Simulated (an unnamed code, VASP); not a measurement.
**KReSe2: VASP beside the unnamed code**

The input INCAR:

```
SYSTEM = KReSe2
PREC = Accurate ; ENCUT = 520
EDIFF = 1E-6 ; ISMEAR = -1
SIGMA = 0.05 ; LREAL = .FALSE.
LASPH = .TRUE. ; NELM = 60
ALGO = Normal ; ISIF = 2
LWAVE = .FALSE. ; LCHARG = .TRUE.
GGA = PE ; LELF = .TRUE.
LVHAR = .TRUE. ; NBANDS = 22
```

File KPOINTS:

```
regular mesh
0
G
  8 8 8
  0 0 0
```

Contents of POSCAR:

```
KReSe2
1.0
    1.9774404900      1.1416758000      7.1788635600
   -1.9774404900      1.1416758000      7.1788635600
    0.0000000000     -2.2833516000      7.1788635600
K Re Se
1 1 2
Direct
    0.5000000000      0.5000000000      0.5000000000
    0.0000000000      0.0000000000      0.0000000000
    0.2667000000      0.2667000000      0.2667000000
    0.7333000000      0.7333000000      0.7333000000
```

The input input.yaml:

```yaml
crystal:
  lattice:
    - [1.97744049, 1.1416758, 7.17886356]
    - [-1.97744049, 1.1416758, 7.17886356]
    - [0.0, -2.2833516, 7.17886356]
  atoms:
    - { symbol: K, position: [0.5, 0.5, 0.5] }
    - { symbol: Re, position: [0.0, 0.0, 0.0] }
    - { symbol: Se, position: [0.2667, 0.2667, 0.2667] }
    - { symbol: Se, position: [0.7333, 0.7333, 0.7333] }
hamiltonian:
  xc: pbe
  pseudopotentials: { kind: paw }
kpoints:
  mp_grid: { grid: [8, 8, 8] }
scf:
  occupations: { method: fermi_dirac, width: 0.05 }
output:
  forces: true
  stress: true
  eigenvalues: true
```

Alike in both runs: task single point; functional PBE; k mesh 8 × 8 × 8; occupations fermi-dirac, width 0.05 eV; no spin polarisation.

|  | VASP | unnamed code |
| --- | --- | --- |
| version | VASP 6.6.1 | unnamed code |
| potentials or method | VASP PAW PBE potentials, release 64 (K_sv, Re, Se) | unnamed-code PAW |
| plane-wave cutoff (eV) | 520 | 420 |
| valence electrons in the cell | 28 | 56 |

|  | VASP | unnamed code | unnamed code less VASP |
| --- | --- | --- | --- |
| gap on the k mesh at the Fermi level (eV) | none | none | - |
| pressure (GPa) | -5.9 | -5.9 | -0.07 |
| rms of the force components (eV/Å) | 0.786 | 0.781 | -0.0059 |

Atom by atom the forces differ by 0.006 eV/Å (rms over components). A gap of «none» marks a metal or a gap that the smearing closes. VASP's potentials hold 28 valence electrons a cell and the unnamed code's 56, so a difference there can come from the potentials and not from the codes.

Neither program's run includes spin-orbit coupling.

Run times:

|  | VASP | unnamed code |
| --- | --- | --- |
| wall time | not given | 5.6 s |
| run on | 1 core | 2 threads |
| processor | Intel Xeon 8259CL | Arm Neoverse V2 |
| launch command | `mpirun -np 1 vasp_std > vasp.out` | `dft run input.yaml --threads 2 --pin off --max-ram 5120MiB --backend cpu --events-out ev --progress --plain --runs-dir out` |

Each run was timed once on a shared host, so it is rough. A time includes anything else that the run computed. The unnamed code was a development build. These times show the scale of the cost.
